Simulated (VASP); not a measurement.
# SiO2 (P4_2/mnm) in VASP: a series of runs

The runs below take SiO2 through single point, with LDA.

Program: VASP 6.6.1. These are calculated values, not measurements. Logs are shortened: lines on timing, memory, paths and dates and some standing lists are left out, and cuts for length are marked.

### Step 1. The cell of the first run

The structure is tetragonal, space group P4_2/mnm (No. 136). The conventional cell has a = 4.190 Å, b = 4.190 Å, c = 2.670 Å, α = 90.00°, β = 90.00°, γ = 90.00°. Si (site symmetry mmm) has 6 O at 1.76 to 1.81 Å within 2.3 Å. O (site symmetry m2m) has 3 Si at 1.76 to 1.81 Å and 1 O at 2.30 Å within 2.3 Å.

### Step 2. Single point, LDA

Contents of INCAR:

```
  PREC = Accurate
  ENCUT = 600
  EDIFF = 1E-6
  ISMEAR = 0
  SIGMA = 0.1
  LREAL = F
  LASPH = T
  NELM = 120
  ALGO = Normal
  ISIF = 2
  LWAVE = F
  LCHARG = F
  GGA = CA
  NBANDS = 25
  GGA_COMPAT = F
```

Contents of KPOINTS:

```
Automatic mesh
0
Gamma
  4 4 6
```

Contents of POSCAR:

```
SiO2
1.0
    4.1900000000      0.0000000000      0.0000000000
    0.0000000000      4.1900000000      0.0000000000
    0.0000000000      0.0000000000      2.6700000000
Si O
2 4
Direct
    0.0000000000      0.0000000000      0.0000000000
    0.5000000000      0.5000000000      0.5000000000
    0.3060000000      0.3060000000      0.0000000000
    0.6940000000      0.6940000000      0.0000000000
    0.1940000000      0.8060000000      0.5000000000
    0.8060000000      0.1940000000      0.5000000000
```

Potentials or basis: VASP PAW LDA potentials, release 64 (Si, O).

On the command line:

```console
cat potpaw_LDA.64/Si/POTCAR potpaw_LDA.64/O/POTCAR > POTCAR
mpirun -np 1 vasp_std > vasp.out
```

OUTCAR:

```text
PREC = Accurate
   ENCUT = 600
   EDIFF = 1E-6
   ISMEAR = 0
   LREAL = F
   LASPH = T
   NELM = 120
   ISIF = 2
   GGA = CA

 ion  position               nearest neighbor table
   1  0.000  0.000  0.000-   5 1.76   6 1.76   5 1.76   6 1.76   3 1.81   4 1.81
   2  0.500  0.500  0.500-   3 1.76   4 1.76   3 1.76   4 1.76   5 1.81   6 1.81
   3  0.306  0.306  0.000-   2 1.76   2 1.76   1 1.81
   4  0.694  0.694  0.000-   2 1.76   2 1.76   1 1.81
   5  0.194  0.806  0.500-   1 1.76   1 1.76   2 1.81
   6  0.806  0.194  0.500-   1 1.76   1 1.76   2 1.81

  LATTYP: Found a simple tetragonal cell.
 ALAT       =     4.1900000000
 C/A-ratio  =     0.6372315036

  Lattice vectors:

 A1 = (   4.1900000000,   0.0000000000,   0.0000000000)
 A2 = (   0.0000000000,   4.1900000000,   0.0000000000)
 A3 = (   0.0000000000,   0.0000000000,   2.6700000000)

Analysis of symmetry for initial positions (statically):
=====================================================================
 Subroutine PRICEL returns:
 Original cell was already a primitive cell.

 Routine SETGRP: Setting up the symmetry group for a
 simple tetragonal supercell.

 Subroutine GETGRP returns: Found 16 space group operations
 (whereof  8 operations were pure point group operations)
 out of a pool of 16 trial point group operations.

The static configuration has the point symmetry D_2h.
 The point group associated with its full space group is D_4h.

Analysis of symmetry for dynamics (positions and initial velocities):
=====================================================================
 Subroutine PRICEL returns:
 Original cell was already a primitive cell.

 Routine SETGRP: Setting up the symmetry group for a
 simple tetragonal supercell.

 Subroutine GETGRP returns: Found 16 space group operations
 (whereof  8 operations were pure point group operations)
 out of a pool of 16 trial point group operations.

The dynamic configuration has the point symmetry D_2h.
 The point group associated with its full space group is D_4h.

 Subroutine INISYM returns: Found 16 space group operations
 (whereof  8 operations are pure point group operations),
 and found     1 'primitive' translations

----------------------------------------------------------------------------------------

                                     Primitive cell

  volume of cell :      46.8748

  direct lattice vectors                    reciprocal lattice vectors
     4.190000000  0.000000000  0.000000000     0.238663484  0.000000000  0.000000000
     0.000000000  4.190000000  0.000000000     0.000000000  0.238663484  0.000000000
     0.000000000  0.000000000  2.670000000     0.000000000  0.000000000  0.374531835

  length of vectors
     4.190000000  4.190000000  2.670000000     0.238663484  0.238663484  0.374531835

  position of ions in fractional coordinates (direct lattice)
     0.000000000  0.000000000  0.000000000
     0.500000000  0.500000000  0.500000000
     0.306000000  0.306000000  0.000000000
     0.694000000  0.694000000  0.000000000
     0.194000000  0.806000000  0.500000000
     0.806000000  0.194000000  0.500000000

  ion indices of the primitive-cell ions
   primitive index   ion index
                 1           1
                 2           2
                 3           3
                 4           4
                 5           5
                 6           6

----------------------------------------------------------------------------------------

 KPOINTS: Automatic mesh

Automatic generation of k-mesh.
 Grid dimensions read from file:
 generate k-points for:    4    4    6

 Generating k-lattice:

  Cartesian coordinates                     Fractional coordinates (reciprocal lattice)
     0.059665871  0.000000000  0.000000000     0.250000000  0.000000000  0.000000000
     0.000000000  0.059665871  0.000000000     0.000000000  0.250000000  0.000000000
     0.000000000  0.000000000  0.062421973     0.000000000  0.000000000  0.166666667

  Length of vectors
     0.059665871  0.059665871  0.062421973

  Shift w.r.t. Gamma in fractional coordinates (k-lattice)
     0.000000000  0.000000000  0.000000000

 Subroutine IBZKPT returns following result:
 ===========================================

 Found     24 irreducible k-points:

 Following reciprocal coordinates:
            Coordinates               Weight
  0.000000  0.000000  0.000000      1.000000
  0.250000  0.000000  0.000000      4.000000
  0.500000  0.000000  0.000000      2.000000
  0.250000  0.250000  0.000000      4.000000
  0.500000  0.250000  0.000000      4.000000
  0.500000  0.500000  0.000000      1.000000
[... 16 lines left out ...]
  0.500000  0.250000  0.500000      4.000000
  0.500000  0.500000  0.500000      1.000000
   k-points           NKPTS =     24   k-points in BZ     NKDIM =     24   number of bands    NBANDS=     25
   number of dos      NEDOS =    301   number of ions     NIONS =      6
   total plane-waves  NPLWV =  31104
   dimension x,y,z NGX =    36 NGY =   36 NGZ =   24
   dimension x,y,z NGXF=    72 NGYF=   72 NGZF=   48
   ions per type =               2   4
   NGX,Y,Z   is equivalent  to a cutoff of  14.28, 14.28, 14.94 a.u.
   NGXF,Y,Z  is equivalent  to a cutoff of  28.57, 28.57, 29.89 a.u.
 SYSTEM =  unknown system
   PREC   = accura    normal or accurate (medium, high low for compatibility)
   ISTART =      0    job   : 0-new  1-cont  2-samecut
   ICHARG =      2    charge: 1-file 2-atom 10-const
   ISPIN  =      1    spin polarized calculation?
   LNONCOLLINEAR =      F non collinear calculations
   LSORBIT =      F    spin-orbit coupling
   LASPH  =      T    aspherical Exc in radial PAW
   ENCUT  =  600.0 eV  44.10 Ry    6.64 a.u.   8.37  8.37  5.33*2*pi/ulx,y,z
   NELM   =    120;   NELMIN=  2; NELMDL= -5     # of ELM steps
   EDIFF  = 0.1E-05   stopping-criterion for ELM
   LREAL  =      F    real-space projection
   EDIFFG = 0.1E-04   stopping-criterion for IOM
   NSW    =      0    number of steps for IOM
   IBRION =     -1    ionic relax: 0-MD 1-quasi-New 2-CG
   NFREE  =      0    steps in history (QN), initial steepest desc. (CG)
   ISIF   =      2    stress and relaxation
   ISYM   =      2    0-nonsym 1-usesym 2-fastsym
   POTIM  = 0.5000    time-step for ionic-motion
   TEBEG  =    0.0;   TEEND  =   0.0 temperature during run
   PSTRESS=    0.0 pullay stress
   NELECT =      32.0000    total number of electrons
   NUPDOWN=      -1.0000    fix difference up-down
   EMIN   =  10.00;   EMAX   =-10.00  energy-range for DOS
   EFERMI =   0.00;   METHOD = LEGACY
   ISMEAR =     0;   SIGMA  =   0.10  broadening in eV -4-tet -1-fermi 0-gaus
   EFERMI_NEDOS =   21; number of points for ismear=-14 and -15
   IALGO  =     38    algorithm
   IMIX   =      4    mixing-type and parameters
     AMIX     =   0.40;   BMIX     =  1.00
     AMIX_MAG =   1.60;   BMIX_MAG =  1.00
  volume/ion in A,a.u.               =       7.81        52.72
  Fermi-wavevector in a.u.,A,eV,Ry     =   1.441490  2.724022 28.271468  2.077894
  Thomas-Fermi vector in A             =   2.560117
   LORBIT       =      0    0 simple, 1 ext, 2 COOP (PROOUT), +10 PAW based schemes
   GGA     = CA    functional components
   LHFCALC =     F    Hartree Fock is set to
   AEXX    =    0.0000 exact exchange contribution
   IVDW    =     0    specifies the selected vdW correction
   LEPSILON=     F    determine dielectric tensor
   LRPA    =     F    only Hartree local field effects (RPA)
 non-spin polarized calculation
 Gauss-broadening in eV      SIGMA  =   0.10
  energy-cutoff  :      600.00
  volume of cell :       46.87
 maximum number of plane-waves:      1588
 NGX is ok and might be reduce to    36
   NGX = 17   NGY = 17   NGZ = 11

 number of electron      32.0000003 magnetization

 Free energy of the ion-electron system (eV)
  ---------------------------------------------------
  ext. energy  EPLUGINS =         0.00000000
  ---------------------------------------------------
  free energy    TOTEN  =       -51.97464022 eV

  energy without entropy =      -51.97464022  energy(sigma->0) =      -51.97464022

 E-fermi :   8.4149     XC(G=0): -12.6980

 val. band max:        8.0013796797   @ k =   0.0000   0.0000   0.0000
 cond. band min:      13.4929499325   @ k =   0.0000   0.0000   0.0000
 fundamental gap:      5.4915702528
 Fermi energy:         8.4148764807

 k-point     1 :       0.0000    0.0000    0.0000
  band No.  band energies     occupation
      1     -14.3484      2.00000
      2     -10.6370      2.00000
      3     -10.6370      2.00000
      4     -10.4129      2.00000
      5      -2.8774      2.00000
      6       1.5041      2.00000
[... 17 lines left out ...]
     24      21.9174      0.00000
     25      23.4082      0.00000

 k-point     2 :       0.2500    0.0000    0.0000
  band No.  band energies     occupation
      1     -14.0206      2.00000
      2     -11.7807      2.00000
      3     -10.4721      2.00000
      4      -9.9423      2.00000
      5      -2.4681      2.00000
      6       0.1989      2.00000
[... 17 lines left out ...]
     24      21.1859      0.00000
     25      22.9808      0.00000

 k-point     3 :       0.5000    0.0000    0.0000
  band No.  band energies     occupation
      1     -13.0947      2.00000
      2     -13.0947      2.00000
      3     -10.1037      2.00000
      4     -10.1037      2.00000
      5      -1.3758      2.00000
      6      -1.3758      2.00000
[... 552 lines left out ...]
 k-point    23 :       0.5000    0.2500    0.5000
  band No.  band energies     occupation
      1     -11.2822      2.00000
      2     -11.2822      2.00000
      3     -10.0623      2.00000
      4     -10.0623      2.00000
      5      -2.3218      2.00000
      6      -2.3218      2.00000
[... 17 lines left out ...]
     24      21.2869      0.00000
     25      23.0885      0.00000

 k-point    24 :       0.5000    0.5000    0.5000
  band No.  band energies     occupation
      1     -11.2404      2.00000
      2     -11.2404      2.00000
      3     -10.0291      2.00000
      4     -10.0291      2.00000
      5      -2.8302      2.00000
      6      -2.8302      2.00000
[... 17 lines left out ...]
     24      21.6874      0.00000
     25      23.3634      0.00000

------------------------ aborting loop because EDIFF is reached ----------------------------------------

  FORCE on cell =-STRESS in cart. coord.  units (eV):
  Direction    XX          YY          ZZ          XY          YZ          ZX
  --------------------------------------------------------------------------------------
  -------------------------------------------------------------------------------------
  Total       -1.7656765     -1.7656765     -1.2674237      0.0000000      0.0000000      0.0000000
  in kB      -60.3507147    -60.3507147    -43.3204653      0.0000000      0.0000000      0.0000000
  external PRESSURE =     -54.6739649 kB  Pullay stress =       0.0000000 kB

 VOLUME and BASIS-vectors are now :
 -----------------------------------------------------------------------------
  energy-cutoff  :      600.00
  volume of cell :       46.87
      direct lattice vectors                 reciprocal lattice vectors
     4.190000000  0.000000000  0.000000000     0.238663484  0.000000000  0.000000000
     0.000000000  4.190000000  0.000000000     0.000000000  0.238663484  0.000000000
     0.000000000  0.000000000  2.670000000     0.000000000  0.000000000  0.374531835

 POSITION                                       TOTAL-FORCE (eV/Angst)
 -----------------------------------------------------------------------------------
      0.00000      0.00000      0.00000         0.000000      0.000000      0.000000
      2.09500      2.09500      1.33500         0.000000      0.000000      0.000000
      1.28214      1.28214      0.00000         0.032136      0.032136      0.000000
      2.90786      2.90786      0.00000        -0.032136     -0.032136      0.000000
      0.81286      3.37714      1.33500        -0.032136      0.032136      0.000000
      3.37714      0.81286      1.33500         0.032136     -0.032136      0.000000
 -----------------------------------------------------------------------------------
    total drift:                               -0.000000      0.000000      0.000000

  FREE ENERGIE OF THE ION-ELECTRON SYSTEM (eV)
  ---------------------------------------------------
  free  energy   TOTEN  =       -51.9746402227 eV

  energy  without entropy=      -51.9746402227  energy(sigma->0) =      -51.97464022
```

Run time: 18 s. Hardware: 1 thread of Intel Xeon 8481C, shared host; peak memory 0.16 GiB.

Results:

```
Free energy            : -51.9746 eV
Pressure               : -5.5 GPa
Largest force          : 0.045 eV/Å
Band gap on the k mesh : 5.49 eV
```

Forces on the atoms (eV/Å):
```
Si   0.000  0.000  0.000
Si   0.000  0.000  0.000
O    0.032  0.032  0.000
O   -0.032 -0.032  0.000
O   -0.032  0.032  0.000
O    0.032 -0.032  0.000
```

Stress tensor (GPa, compression positive):
```
-6.04  0.00  0.00
 0.00 -6.04  0.00
 0.00  0.00 -4.33
```

Caveat: the cell stands under tension.

### Step 3. Single point, LDA

This run uses another cell than the first one, of 7.66 Å³/atom.

Contents of INCAR:

```
PREC = Accurate
ENCUT = 600
EDIFF = 1E-6
ISMEAR = 0
SIGMA = 0.02
LREAL = False
LASPH = True
NELM = 120
ALGO = Normal
ISIF = 2
LWAVE = False
LCHARG = False
NBANDS = 25
GGA_COMPAT = False
```

Contents of KPOINTS:

```
regular mesh
0
Gamma
  6 6 8
```

Contents of POSCAR:

```
SiO2
1.0
    4.1549667428      0.0000000000      0.0000000000
    0.0000000000      4.1549667428      0.0000000000
    0.0000000000      0.0000000000      2.6613555789
Si O
2 4
Direct
    0.0000000000      0.0000000000      0.0000000000
    0.5000000000      0.5000000000      0.5000000000
    0.3055701908      0.3055701908      0.0000000000
    0.6944298092      0.6944298092      0.0000000000
    0.1944298092      0.8055701908      0.5000000000
    0.8055701908      0.1944298092      0.5000000000
```

Potentials or basis: VASP PAW LDA potentials, release 64 (Si, O).

On the command line:

```console
cat potpaw_LDA.64/Si/POTCAR potpaw_LDA.64/O/POTCAR > POTCAR
mpirun -np 1 vasp_std > vasp.out
```

It took 32 s on 1 thread of Intel Xeon 8481C, shared host; peak memory 0.18 GiB.

The run converged. Its results:

| Quantity | Value |
| --- | --- |
| Free energy | -51.9864 eV |
| Pressure | 0.6 GPa |
| Largest force | 0.034 eV/Å |
| Band gap on the k mesh | 5.82 eV |

Forces in eV/Å, atoms in the order of the input:
```
Si   0.000  0.000  0.000
Si   0.000  0.000  0.000
O   -0.024 -0.024  0.000
O    0.024  0.024  0.000
O    0.024 -0.024  0.000
O   -0.024  0.024  0.000
```

Stress tensor (GPa, compression positive):
```
0.31 0.00 0.00
0.00 0.31 0.00
0.00 0.00 1.23
```

Levels at points of the mesh, in eV from the valence-band top:
```csv
k point,band 12,band 13,band 14,band 15,band 16,band 17,band 18,band 19,band 20,band 21
"(0.00, 0.00, 0.00)",-3.24,-2.56,-0.91,-0.91,0.00,5.82,6.44,8.37,8.37,10.74
"(0.50, 0.00, 0.00)",-4.02,-2.76,-2.76,-1.09,-1.09,7.75,7.75,8.93,8.93,10.93
"(0.50, 0.50, 0.00)",-3.38,-2.77,-2.77,-2.36,-2.36,7.40,7.40,9.94,9.94,13.13
"(0.00, 0.00, 0.50)",-4.77,-3.25,-3.25,-2.77,-2.77,9.07,9.07,12.50,12.50,12.75
"(0.50, 0.00, 0.50)",-4.14,-2.35,-2.35,-1.83,-1.83,8.71,8.71,9.87,9.87,12.00
"(0.50, 0.50, 0.50)",-4.60,-1.80,-1.80,-1.61,-1.61,7.18,7.18,10.87,10.87,11.45
```

A k mesh can miss the band edges.
